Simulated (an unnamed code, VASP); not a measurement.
## KPt in VASP and in the unnamed code

The input INCAR:

```
SYSTEM = KPt
  ALGO = Normal
  EDIFF = 1E-6
  ENCUT = 520
  GGA = PE
  ISIF = 2
  ISMEAR = 0
  LASPH = .True.
  LCHARG = .False.
  LREAL = .False.
  LWAVE = .False.
  NBANDS = 16
  NELM = 100
  PREC = Accurate
  SIGMA = 0.15
```

The input KPOINTS:

```
k-points
0
Gamma
  18 18 10
  0 0 0
```

POSCAR

```
KPt
1.0
    3.0008472788      0.0000000000      0.0000000000
   -1.5004236394      2.5988099763      0.0000000000
    0.0000000000      0.0000000000      5.3455780000
K Pt
1 1
Direct
    0.3333333333      0.6666666667      0.5000000000
    0.0000000000      0.0000000000     -0.0093535255
```

Input for the unnamed code:

```yaml
crystal:
  lattice:
    - [3.0008472788, 0.0, 0.0]
    - [-1.5004236394, 2.5988099763, 0.0]
    - [0.0, 0.0, 5.345578]
  atoms:
    - { symbol: K, position: [0.3333333333, 0.6666666667, 0.5] }
    - { symbol: Pt, position: [0.0, 0.0, -0.0093535255] }
basis:
  ecutwfc: 420
kpoints:
  mp_grid: { grid: [18, 18, 10] }
hamiltonian:
  xc: pbe
scf:
  occupations: { method: gaussian, width: 0.15 }
output:
  forces: true
  stress: true
  eigenvalues: true
```

Change from the starting cell: all Pt atoms moved -0.050 Å, as atom 2 along Cartesian [0 0 1].

Alike in both runs: task single point; functional PBE; k mesh 18 × 18 × 10; occupations gaussian, width 0.15 eV; no spin polarisation.

```csv
,VASP,unnamed code
version,VASP 6.6.1,unnamed code
potentials or method,"VASP PAW PBE potentials, release 64 (K_sv, Pt)","scalar-relativistic, plane waves, PAW"
plane-wave cutoff (eV),520,420
valence electrons in the cell,19,27
```

```csv
,VASP,unnamed code,unnamed code less VASP
gap on the k mesh at the Fermi level (eV),none,none,-
pressure (GPa),0.5,0.3,-0.18
"traceless stress, the component that is largest in VASP (GPa)",0.39,0.37,-0.021
rms of the force components (eV/Å),0.114,0.112,-0.0020
```

Atom by atom the forces differ by 0.002 eV/Å (rms over components). A gap of «none» marks a metal or a gap that the smearing closes. The functional is the same, so the differences come from potentials, cutoffs and numerics. VASP's potentials hold 19 valence electrons a cell and the unnamed code's 27, so a difference there can come from the potentials and not from the codes.

Neither program's run includes spin-orbit coupling.

Run times:

|  | VASP | unnamed code |
| --- | --- | --- |
| wall time | not given | 22 s |
| run on | 1 core | 1 thread |
| processor | Intel Xeon 6975P-C (Granite Rapids) | not recorded |
| launch command | `mpirun -np 1 vasp_std > vasp.out` | `dft run input.yaml --threads 1 --pin off --max-ram 1228MiB --backend cpu --events-out ev --progress --plain --runs-dir out` |

Each time is that of a single run on a host shared with other jobs, which can slow it. A time includes anything else that the run computed. The unnamed code was a development build. These times show the scale of the cost.
